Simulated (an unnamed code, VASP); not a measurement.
Two plane-wave programs on BaTiO3

Contents of POSCAR:

```
BaTiO3
1.0
    2.8273700000      1.6323800000      2.3183900000
   -2.8273700000      1.6323800000      2.3183900000
    0.0000000000     -3.2647600000      2.3183900000
Ba Ti O
1 1 3
Direct
    0.0000000000      0.0000000000      0.0000000000
    0.4845000000      0.4845000000      0.4845000000
    0.5086000000      0.5086000000      0.0175000000
    0.0175000000      0.5086000000      0.5086000000
    0.5086000000      0.0175000000      0.5086000000
```

The input INCAR.step1:

```
SYSTEM = BaTiO3
PREC     = Accurate       ! precision mode
ENCUT    = 1480           ! plane-wave cutoff, eV
ISMEAR   = 0              ! smearing method
SIGMA    = 0.01           ! smearing width, eV
LREAL    = .FALSE.        ! projectors in reciprocal space
LASPH    = .TRUE.         ! aspherical terms in the spheres
NELM     = 120            ! most SCF steps
NBANDS   = 28             ! bands
GGA      = PE             ! functional
ALGO     = Normal         ! electronic algorithm
EDIFF    = 1E-5           ! SCF threshold, eV
LWAVE    = .TRUE.         ! write WAVECAR
LCHARG   = .FALSE.        ! write CHGCAR
GGA_COMPAT= .FALSE.
```

Contents of INCAR.step2:

```
SYSTEM = BaTiO3
PREC     = Accurate       ! precision mode
ENCUT    = 1480           ! plane-wave cutoff, eV
EDIFF    = 1E-6           ! SCF threshold, eV
ISMEAR   = 0              ! smearing method
SIGMA    = 0.01           ! smearing width, eV
LREAL    = .FALSE.        ! projectors in reciprocal space
LASPH    = .TRUE.         ! aspherical terms in the spheres
NELM     = 120            ! most SCF steps
ALGO     = Normal         ! electronic algorithm
ISIF     = 2              ! what is computed and relaxed
LWAVE    = .FALSE.        ! write WAVECAR
LCHARG   = .FALSE.        ! write CHGCAR
METAGGA  = R2SCAN         ! meta-GGA
LMIXTAU  = .TRUE.       
NBANDS   = 28             ! bands
ISTART   = 1            
GGA_COMPAT= .FALSE.
```

File KPOINTS:

```
regular mesh
0
G
  6 6 6
  0 0 0
```

Input for the unnamed code:

```yaml
crystal:
  lattice:
    - [2.82737, 1.63238, 2.31839]
    - [-2.82737, 1.63238, 2.31839]
    - [0.0, -3.26476, 2.31839]
  atoms:
    - { symbol: Ba, position: [0.0, 0.0, 0.0] }
    - { symbol: Ti, position: [0.4845, 0.4845, 0.4845] }
    - { symbol: O, position: [0.5086, 0.5086, 0.0175] }
    - { symbol: O, position: [0.0175, 0.5086, 0.5086] }
    - { symbol: O, position: [0.5086, 0.0175, 0.5086] }
basis:
  ecutwfc: 600.0
kpoints:
  mp_grid:
    grid: [6, 6, 6]
hamiltonian:
  xc: r2scan
scf:
  occupations:
    method: fixed
output:
  stress: true
```

Alike in both runs: task single point; functional r2SCAN; k mesh 6 × 6 × 6; no spin polarisation.

```csv
,VASP,unnamed code
version,VASP 6.6.1,unnamed code
potentials or method,"VASP PAW PBE potentials, release 64 (Ba_sv, Ti_sv, O_h), cutoff 1480 eV","plane waves, PAW"
occupations,"gaussian, width 0.01 eV",fixed
valence electrons in the cell,40,40
```

|  | VASP | unnamed code | unnamed code less VASP |
| --- | --- | --- | --- |
| pressure (GPa) | 3.8 | 1.9 | -1.88 |
| traceless stress, the component that is largest in VASP (GPa) | -0.10 | -0.04 | +0.058 |

VASP's potentials were made for PBE, not for r2SCAN.

Neither program's run includes spin-orbit coupling.
